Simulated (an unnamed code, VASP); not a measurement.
## One calculation of SrCl2, two programs

File INCAR:

```
SYSTEM = SrCl2
PREC = Accurate ; ENCUT = 520
EDIFF = 1E-7 ; ISMEAR = 0
SIGMA = 0.05 ; LREAL = .FALSE.
LASPH = .TRUE. ; NELM = 80
ALGO = Normal ; ISIF = 2
LWAVE = .FALSE. ; LCHARG = .FALSE.
GGA = CA ; NBANDS = 46
```

File KPOINTS:

```
Automatic mesh
0
G
  5 5 2
  0 0 0
```

File POSCAR:

```
SrCl2
1.0
    3.4855000000     -3.4855000000      0.0000000000
    3.4855000000      0.0000000000     -3.4855000000
    7.2596751346      7.2596751346      7.2596751346
Sr Cl
3 6
Direct
    0.6666666667      0.6666666667      0.1600553048
    0.0000000000      0.0000000000      0.8002125085
    0.3333333333      0.3333333333      0.4801339066
    0.6666666667      0.6666666667      0.4001142562
    1.0000000000      0.0000000000      0.0800356544
    0.3333333333      0.3333333333      0.7201928580
    0.6666666667      0.6666666667      0.8802321589
    1.0000000000      1.0000000000      0.5601535571
    0.3333333333      0.3333333333      0.2400749553
```

Input for the unnamed code:

```yaml
crystal:
  lattice:
    - [3.4855, -3.4855, 0.0]
    - [3.4855, 0.0, -3.4855]
    - [7.2596751346, 7.2596751346, 7.2596751346]
  atoms:
    - { symbol: Sr, position: [0.6666666667, 0.6666666667, 0.1600553048] }
    - { symbol: Sr, position: [0.0, 0.0, 0.8002125085] }
    - { symbol: Sr, position: [0.3333333333, 0.3333333333, 0.4801339066] }
    - { symbol: Cl, position: [0.6666666667, 0.6666666667, 0.4001142562] }
    - { symbol: Cl, position: [1.0, 0.0, 0.0800356544] }
    - { symbol: Cl, position: [0.3333333333, 0.3333333333, 0.720192858] }
    - { symbol: Cl, position: [0.6666666667, 0.6666666667, 0.8802321589] }
    - { symbol: Cl, position: [1.0, 1.0, 0.5601535571] }
    - { symbol: Cl, position: [0.3333333333, 0.3333333333, 0.2400749553] }
basis:
  ecutwfc: 420
kpoints:
  mp_grid: { grid: [5, 5, 2] }
hamiltonian:
  xc: lda
scf:
  occupations: { method: gaussian, width: 0.05 }
output:
  forces: true
  stress: true
  eigenvalues: true
```

Alike in both runs: task single point; functional LDA; k mesh 5 × 5 × 2; occupations gaussian, width 0.05 eV; no spin polarisation.

|  | VASP | unnamed code |
| --- | --- | --- |
| version | VASP 6.6.1 | unnamed code |
| potentials or method | VASP PAW LDA potentials, release 64 (Sr_sv, Cl) | scalar-relativistic, plane waves, PAW |
| plane-wave cutoff (eV) | 520 | 420 |
| valence electrons in the cell | 72 | 72 |

```tsv
	VASP	unnamed code	unnamed code less VASP
gap on the k mesh at the Fermi level (eV)	4.82	4.81	-0.007
least direct gap on the mesh (eV)	5.03	5.02	-0.010
pressure (GPa)	-3.2	-3.3	-0.10
rms of the force components (eV/Å)	0.058	0.054	-0.0031
```

LDA's correlation is that of Perdew and Zunger in VASP and of Perdew and Wang (1992) in the unnamed code. Atom by atom the forces differ by 0.004 eV/Å (rms over components).

Cost of the runs:

|  | unnamed code | VASP |
| --- | --- | --- |
| wall time | 8.4 s | not given |
| run on | 2 threads | 1 core |
| processor | not recorded | Intel Xeon 6975P-C (Granite Rapids) |
| launch command | `dft run input.yaml --threads 2 --pin off --max-ram 2560MiB --backend cpu --events-out ev --progress --plain --runs-dir out` | `mpirun -np 1 vasp_std > vasp.out` |

Each time is that of a single run on a host shared with other jobs, which can slow it. A time includes anything else that the run computed. The unnamed code was a development build.
